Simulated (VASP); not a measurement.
# Ca2H3 (P1) in VASP: relaxation of cell and atoms with PBE

Aim: the relaxation of cell and atoms of Ca2H3 with PBE.

Program: VASP 6.6.1. These are calculated values, not measurements. Logs are shortened: lines on timing, memory, paths and dates and some standing lists are left out, and cuts for length are marked.

### 1 The cell of the first run

The typed cell holds 5 atoms: a = 3.743 Å, b = 3.772 Å, c = 5.842 Å, α = 88.01°, β = 92.22°, γ = 118.90°.

### 2 Relaxation of cell and atoms, PBE

File INCAR:

```
PREC = Accurate
ENCUT = 600
EDIFF = 1E-7
ISMEAR = 0
SIGMA = 0.1
LREAL = False
LASPH = True
NELM = 80
ALGO = Normal
ISIF = 3
LWAVE = False
LCHARG = False
GGA = PE
IBRION = 2
NSW = 100
EDIFFG = -0.015
```

File KPOINTS:

```
regular mesh
0
Gamma
  6 6 4
```

File POSCAR:

```
Ca2H3
1.0
    3.7417576388      0.0279518614     -0.0728584137
   -1.8466717974      3.2881816771      0.0656323401
   -0.1130859310      0.0523392728      5.8410302359
Ca H
2 3
Direct
    0.3284126108      0.7011724486      0.2716529651
    0.6208236124      0.3064009171      0.7443008192
    1.0518408316      0.0189863297     -0.0152399947
    0.3412792230      0.6726990955      0.6721433518
    0.6576437222      0.3007412092      0.3271428586
```

Potentials or basis: VASP PAW PBE potentials, release 64 (Ca_sv, H).

Launch:

```sh
cat potpaw_PBE.64/Ca_sv/POTCAR potpaw_PBE.64/H/POTCAR > POTCAR
mpirun -np 1 vasp_std > vasp.out
```

OUTCAR:

```text
PREC = Accurate
   ENCUT = 600
   EDIFF = 1E-7
   ISMEAR = 0
   LREAL = False
   LASPH = True
   NELM = 80
   ISIF = 3
   GGA = PE
   IBRION = 2
   NSW = 100
   EDIFFG = -0.015

 ion  position               nearest neighbor table
   1  0.328  0.701  0.272-   5 2.02
   2  0.621  0.306  0.744-
   3  0.052  0.019  0.985-
   4  0.341  0.673  0.672-
   5  0.658  0.301  0.327-   1 2.02

  LATTYP: Found a triclinic cell.
 ALAT       =     3.7425712929
 B/A-ratio  =     1.0205397892
 C/A-ratio  =     1.5610549086
 COS(alpha) =     0.0037173599
 COS(beta)  =     0.0387481398
 COS(gamma) =     0.5025815314

  Lattice vectors:

 A1 = (  -3.7417576388,  -0.0279518614,   0.0728584137)
 A2 = (  -1.8950858414,  -3.3161335385,   0.0072260736)
 A3 = (  -0.1130859310,   0.0523392728,   5.8410302359)

Analysis of symmetry for initial positions (statically):
=====================================================================
 Subroutine PRICEL returns:
 Original cell was already a primitive cell.

 Routine SETGRP: Setting up the symmetry group for a
 triclinic supercell.

 Subroutine GETGRP returns: Found  1 space group operations
 (whereof  1 operations were pure point group operations)
 out of a pool of  2 trial point group operations.

The static configuration has the point symmetry C_1 .

Analysis of symmetry for dynamics (positions and initial velocities):
=====================================================================
 Subroutine PRICEL returns:
 Original cell was already a primitive cell.

 Routine SETGRP: Setting up the symmetry group for a
 triclinic supercell.

 Subroutine GETGRP returns: Found  1 space group operations
 (whereof  1 operations were pure point group operations)
 out of a pool of  2 trial point group operations.

The dynamic configuration has the point symmetry C_1 .

 Subroutine INISYM returns: Found  1 space group operations
 (whereof  1 operations are pure point group operations),
 and found     1 'primitive' translations

----------------------------------------------------------------------------------------

                                     Primitive cell

  volume of cell :      72.1340

  direct lattice vectors                    reciprocal lattice vectors
     3.741757639  0.027951861 -0.072858414     0.266212080  0.149430901  0.003815035
    -1.846671797  3.288181677  0.065632340    -0.002316260  0.302873682 -0.002758781
    -0.113085931  0.052339273  5.841030236     0.003346638 -0.001539285  0.171281261

  length of vectors
     3.742571293  3.771822248  5.842359287     0.305308075  0.302895103  0.171320868

  position of ions in fractional coordinates (direct lattice)
     0.328412611  0.701172449  0.271652965
     0.620823612  0.306400917  0.744300819
     0.051840832  0.018986330  0.984760005
     0.341279223  0.672699096  0.672143352
     0.657643722  0.300741209  0.327142859

  ion indices of the primitive-cell ions
   primitive index   ion index
                 1           1
                 2           2
                 3           3
                 4           4
                 5           5

----------------------------------------------------------------------------------------

 KPOINTS: regular mesh

Automatic generation of k-mesh.
 Grid dimensions read from file:
 generate k-points for:    6    6    4

 Generating k-lattice:

  Cartesian coordinates                     Fractional coordinates (reciprocal lattice)
     0.044368680  0.024905150  0.000635839     0.166666667 -0.000000000 -0.000000000
    -0.000386043  0.050478947 -0.000459797     0.000000000  0.166666667 -0.000000000
     0.000836659 -0.000384821  0.042820315     0.000000000  0.000000000  0.250000000

  Length of vectors
     0.050884679  0.050482517  0.042830217

  Shift w.r.t. Gamma in fractional coordinates (k-lattice)
     0.000000000  0.000000000  0.000000000

 Subroutine IBZKPT returns following result:
 ===========================================

 Found     76 irreducible k-points:

 Following reciprocal coordinates:
            Coordinates               Weight
  0.000000  0.000000  0.000000      1.000000
  0.166667 -0.000000  0.000000      2.000000
  0.333333 -0.000000  0.000000      2.000000
  0.500000 -0.000000  0.000000      1.000000
 -0.000000  0.166667  0.000000      2.000000
  0.166667  0.166667  0.000000      2.000000
[... 16 lines left out ...]
  0.333333 -0.000000  0.250000      2.000000
  0.500000 -0.000000  0.250000      2.000000
 [... further k-points ...]
   k-points           NKPTS =     76   k-points in BZ     NKDIM =     76   number of bands    NBANDS=     15
   number of dos      NEDOS =    301   number of ions     NIONS =      5
   total plane-waves  NPLWV =  43200
   dimension x,y,z NGX =    30 NGY =   30 NGZ =   48
   dimension x,y,z NGXF=    60 NGYF=   60 NGZF=   96
   ions per type =               2   3
   NGX,Y,Z   is equivalent  to a cutoff of  13.33, 13.22, 13.66 a.u.
   NGXF,Y,Z  is equivalent  to a cutoff of  26.65, 26.45, 27.32 a.u.
 SYSTEM =  unknown system
   PREC   = accura    normal or accurate (medium, high low for compatibility)
   ISTART =      0    job   : 0-new  1-cont  2-samecut
   ICHARG =      2    charge: 1-file 2-atom 10-const
   ISPIN  =      1    spin polarized calculation?
   LNONCOLLINEAR =      F non collinear calculations
   LSORBIT =      F    spin-orbit coupling
   LASPH  =      T    aspherical Exc in radial PAW
   ENCUT  =  600.0 eV  44.10 Ry    6.64 a.u.   7.47  7.53 11.67*2*pi/ulx,y,z
   NELM   =     80;   NELMIN=  2; NELMDL= -5     # of ELM steps
   EDIFF  = 0.1E-06   stopping-criterion for ELM
   LREAL  =      F    real-space projection
   EDIFFG = -.1E-01   stopping-criterion for IOM
   NSW    =    100    number of steps for IOM
   IBRION =      2    ionic relax: 0-MD 1-quasi-New 2-CG
   NFREE  =      1    steps in history (QN), initial steepest desc. (CG)
   ISIF   =      3    stress and relaxation
   ISYM   =      2    0-nonsym 1-usesym 2-fastsym
   POTIM  = 0.5000    time-step for ionic-motion
   TEBEG  =    0.0;   TEEND  =   0.0 temperature during run
   PSTRESS=    0.0 pullay stress
   NELECT =      23.0000    total number of electrons
   NUPDOWN=      -1.0000    fix difference up-down
   EMIN   =  10.00;   EMAX   =-10.00  energy-range for DOS
   EFERMI =   0.00;   METHOD = LEGACY
   ISMEAR =     0;   SIGMA  =   0.10  broadening in eV -4-tet -1-fermi 0-gaus
   EFERMI_NEDOS =   21; number of points for ismear=-14 and -15
   IALGO  =     38    algorithm
   IMIX   =      4    mixing-type and parameters
     AMIX     =   0.40;   BMIX     =  1.00
     AMIX_MAG =   1.60;   BMIX_MAG =  1.00
  volume/ion in A,a.u.               =      14.43        97.36
  Fermi-wavevector in a.u.,A,eV,Ry     =   1.118418  2.113504 17.018969  1.250859
  Thomas-Fermi vector in A             =   2.255049
   LORBIT       =      0    0 simple, 1 ext, 2 COOP (PROOUT), +10 PAW based schemes
   GGA     = PE    functional components
   LHFCALC =     F    Hartree Fock is set to
   AEXX    =    0.0000 exact exchange contribution
   IVDW    =     0    specifies the selected vdW correction
   LEPSILON=     F    determine dielectric tensor
   LRPA    =     F    only Hartree local field effects (RPA)
 conjugate gradient relaxation of ions
 non-spin polarized calculation
 Gauss-broadening in eV      SIGMA  =   0.10
  energy-cutoff  :      600.00
  volume of cell :       72.13
 maximum number of plane-waves:      2427
 NGX is ok and might be reduce to    30

--------------------------------------- Ionic step        1  -------------------------------------------

 number of electron      23.0000000 magnetization

 Free energy of the ion-electron system (eV)
  ---------------------------------------------------
  ext. energy  EPLUGINS =         0.00000000
  ---------------------------------------------------
  free energy    TOTEN  =       -16.03470297 eV

  energy without entropy =      -16.02512224  energy(sigma->0) =      -16.02991260

------------------------ aborting loop because EDIFF is reached ----------------------------------------

  FORCE on cell =-STRESS in cart. coord.  units (eV):
  Direction    XX          YY          ZZ          XY          YZ          ZX
  --------------------------------------------------------------------------------------
  -------------------------------------------------------------------------------------
  Total        0.0314023      2.0049975      0.0974361     -0.3196011      0.2201664      0.4443687
  in kB        0.6974799     44.5332705      2.1641657     -7.0987024      4.8901455      9.8699324
  external PRESSURE =      15.7983054 kB  Pullay stress =       0.0000000 kB
[... 98 lines left out ...]
  FREE ENERGIE OF THE ION-ELECTRON SYSTEM (eV)
  ---------------------------------------------------
  free  energy   TOTEN  =       -16.1984553520 eV

  energy  without entropy=      -16.1884432323  energy(sigma->0) =      -16.19344929

[... ionic steps 4 to 12 ...]

--------------------------------------- Ionic step       13  -------------------------------------------

 number of electron      23.0000003 magnetization

------------------------ aborting loop because EDIFF is reached ----------------------------------------
[... 73 lines left out ...]
--------------------------------------- Ionic step       15  -------------------------------------------

 number of electron      23.0000003 magnetization

 Free energy of the ion-electron system (eV)
  ---------------------------------------------------
  ext. energy  EPLUGINS =         0.00000000
  ---------------------------------------------------
  free energy    TOTEN  =       -16.27604720 eV

  energy without entropy =      -16.26677677  energy(sigma->0) =      -16.27141199

 E-fermi :   3.1709     XC(G=0):  -8.7843

 val. band max:        3.1454563219   @ k =   0.5000   0.1667   0.0000
 cond. band min:       3.1855911604   @ k =  -0.3333  -0.3333   0.2500
 fundamental gap:      0.0401348385
 Fermi energy:         3.1708599918

 k-point     1 :       0.0000    0.0000    0.0000
  band No.  band energies     occupation
      1     -38.2829      2.00000
      2     -38.2449      2.00000
      3     -19.5139      2.00000
      4     -19.2248      2.00000
      5     -19.2238      2.00000
      6     -19.2136      2.00000
      7     -19.1786      2.00000
      8     -19.1785      2.00000
      9      -4.0524      2.00000
     10      -1.3419      2.00000
     11      -0.5006      2.00000
     12       5.3638      0.00000
     13       5.3744      0.00000
     14       5.7888      0.00000
[... 401 lines left out ...]
      2     -38.2427      2.00000
      3     -19.4581      2.00000
      4     -19.4151      2.00000
      5     -19.3160      2.00000
      6     -19.2683      2.00000
      7     -19.2621      2.00000
      8     -19.2137      2.00000
      9      -1.5917      2.00000
     10      -1.2730      2.00000
     11      -0.9026      2.00000
     12       2.4961      2.00000
     13       4.0227      0.00000
     14       5.0204      0.00000
     15       5.4597      0.00000

 [... further k-points ...]
[... 5 lines left out ...]
  --------------------------------------------------------------------------------------
  -------------------------------------------------------------------------------------
  Total        0.0172118      0.0210062      0.0015004      0.0065355      0.0016689     -0.0063076
  in kB        0.3797881      0.4635135      0.0331076      0.1442098      0.0368262     -0.1391801
  external PRESSURE =       0.2921364 kB  Pullay stress =       0.0000000 kB
[... 20 lines left out ...]
  FREE ENERGIE OF THE ION-ELECTRON SYSTEM (eV)
  ---------------------------------------------------
  free  energy   TOTEN  =       -16.2760472016 eV

  energy  without entropy=      -16.2667767692  energy(sigma->0) =      -16.27141199

 reached required accuracy - stopping structural energy minimisation
```

It took 6.1 min on 1 thread of AMD EPYC 9R45 (Zen 5), shared host; peak memory 0.25 GiB.

Results:

```yaml
Free_energy: -16.2760 eV
Relaxed_volume: 14.52 Å³/atom
Relaxed_cell: a = 3.781 Å, b = 3.779 Å, c = 5.866 Å, α = 89.99°, β = 90.02°, γ = 119.97°
Space_group_after_relaxing_to_0.1_Å: P-3m1 (No. 164)
Energy_gained_by_relaxing: 48.3 meV/atom
Ionic_steps: 15
Pressure_after_relaxing: 0.0 GPa
Largest_force_after_relaxing: 0.011 eV/Å
Band_gap_on_the_k_mesh: zero (an odd number of electrons rules out a gap without spin polarisation)
```

Forces in eV/Å, atoms in the order of the input:
```
Ca   0.004 -0.003  0.000
Ca  -0.009 -0.003 -0.005
H    0.000 -0.002 -0.001
H    0.002  0.004  0.006
H    0.004  0.004  0.000
```

Step by step:
```tsv
step	energy change (eV)	largest force (eV/Å)	pressure (GPa)	volume (Å³)
1	0.0000	1.0538	1.58	72.13
2	-0.1318	0.4877	0.01	73.62
3	-0.1638	0.2773	-0.94	74.88
4	-0.1914	0.2270	-0.63	74.02
5	-0.2191	0.1815	0.40	71.82
6	-0.2192	0.1699	0.32	71.97
7	-0.2270	0.1284	0.13	72.26
8	-0.2347	0.1261	-0.27	72.91
9	-0.2392	0.0599	0.03	72.49
10	-0.2394	0.0591	0.10	72.41
11	-0.2405	0.0361	0.05	72.55
12	-0.2409	0.0368	0.00	72.70
13	-0.2412	0.0176	-0.04	72.74
14	-0.2412	0.0199	-0.05	72.76
15	-0.2413	0.0106	0.03	72.61
```

Final structure:
```
CELL_PARAMETERS angstrom
3.78062 0.00084 -0.00055
-1.88874 3.27349 -0.00053
-0.00100 0.00118 5.86632
ATOMIC_POSITIONS crystal
Ca 0.33264 0.66670 0.25851
Ca 0.66761 0.33339 0.74171
H 0.00033 0.00052 0.00012
H 0.33347 0.66634 0.65364
H 0.66596 0.33304 0.34603
```

Caveat: an odd number of electrons without spin polarisation forces a metal; a magnetic or distorted state may lie lower.

The gap in the log of VASP goes by the Fermi energy; the results here count the filled bands.